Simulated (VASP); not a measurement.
The system is RbZrO2.

```xyz
4
Lattice="3.2483 0.0000 0.0000 -1.6241 2.8131 0.0000 0.0000 0.0000 5.4314" Properties=species:S:1:pos:R:3 pbc="T T T"
Rb    0.0000    0.0000    2.7157
Zr    0.0000    0.0000    0.0000
O     0.0000    1.8754    1.0324
O     1.6241    0.9377    4.3990
```

```yaml
Program: VASP 6.6.1
Task: relaxation of cell and atoms
Functional: PBE
Potentials_or_basis: VASP PAW PBE potentials, release 64 (Rb_sv, Zr_sv, O)
Cutoff: 600 eV
k_mesh: 6 × 6 × 4
Occupations: gaussian, width 0.1 eV
Spin: no spin polarisation
```

At the start: pressure 41.8 GPa; volume 12.41 Å³/atom.

Where does the relaxation end?

Over 9 steps the energy falls by 552.5 meV/atom and the volume is 15.69 Å³/atom (+26.4 %); space group P-3m1 (No. 164, to 0.1 Å) before and after.

The path:
| step | energy change (eV) | largest force (eV/Å) | pressure (GPa) | volume (Å³) |
| --- | --- | --- | --- | --- |
| 1 | 0.0000 | 0.3077 | 41.76 | 49.63 |
| 2 | -1.1461 | 1.5260 | -16.13 | 76.30 |
| 3 | -1.7738 | 1.0509 | -3.51 | 64.02 |
| 4 | -2.1690 | 0.1922 | -0.93 | 62.98 |
| 5 | -2.2074 | 0.1196 | 0.62 | 62.49 |
| 6 | -2.2077 | 0.1507 | 0.80 | 62.43 |
| 7 | -2.2090 | 0.0027 | -0.75 | 63.11 |
| 8 | -2.2097 | 0.0570 | -0.19 | 62.86 |
| 9 | -2.2101 | 0.0397 | -0.09 | 62.75 |

Final structure:
```
Rb Zr O
1.0
     3.27624    0.00000    0.00000
    -1.63812    2.83731    0.00000
     0.00000    0.00000    6.75016
Rb Zr O
1 1 2
Direct
  0.00000 0.00000 0.50000
  0.00000 0.00000 0.00000
  0.33333 0.66667 0.17855
  0.66667 0.33333 0.82145
```

Caveat: the k points lie up to 0.37 Å⁻¹ apart in the final cell, too coarse for converged energies and pressures of a metal; the volume moved by over 15 % at a fixed basis, so the end points are rough; an odd number of electrons without spin polarisation forces a metal; a magnetic or distorted state may lie lower.

The PBE cell relaxation behind this (4 atoms in its input) needed 5 min (wall time) on one MPI rank of Intel Xeon (Emerald Rapids). Command: `mpirun -np 1 vasp_std > vasp.out`. The host was shared with other jobs.
